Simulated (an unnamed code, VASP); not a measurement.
# Two plane-wave programs on AlNi3

```xyz
4
Lattice="3.5231 0.0000 0.0000 0.0000 3.5231 0.0000 0.0000 0.0000 3.5231" Properties=species:S:1:pos:R:3 pbc="T T T"
Ni    1.7615    1.7615    0.0000
Ni    1.7615    0.0000    1.7615
Ni    0.0000    1.7615    1.7615
Al    0.0000    0.0000    0.0000
```

Alike in both runs: task single point; functional PBE; k mesh 6 × 6 × 6; occupations fermi-dirac, width 0.05 eV; collinear spin; fixed moment 6 μB.

|  | VASP | unnamed code |
| --- | --- | --- |
| version | VASP 6.6.1 | unnamed code |
| potentials or method | VASP PAW PBE potentials, release 64 (Ni_sv_GW, Al) | unnamed-code PAW |
| plane-wave cutoff (eV) | 690 | 420 |
| valence electrons in the cell | 57 | 57 |

VASP gave:

- net moment per atom (μB): 1.50
- size of the moment on the site where the two differ most (μB): 0.22

Problem. Which values does the unnamed code return?

Solution. net moment per atom (μB): 1.50; size of the moment on the site where the two differ most (μB): 0.34.

Site moments also hang on the region over which each program counts them.

How long it took:

|  | VASP | unnamed code |
| --- | --- | --- |
| wall time | not given | 2 s |
| run on | 1 core | 2 threads |
| processor | Intel Xeon 6975P-C (Granite Rapids) | Intel Xeon Platinum 8259CL (Skylake/Cascade Lake) |
| launch command | `mpirun -np 1 vasp_std > vasp.out` | `dft run input.yaml --threads 2 --pin off --max-ram 5632MiB --backend cpu --events-out ev --progress --plain --runs-dir out` |

Each time is that of a single run on a host shared with other jobs, which can slow it. A run may also have computed things that aren't shown. The unnamed code was a development build. These times show the scale of the cost.
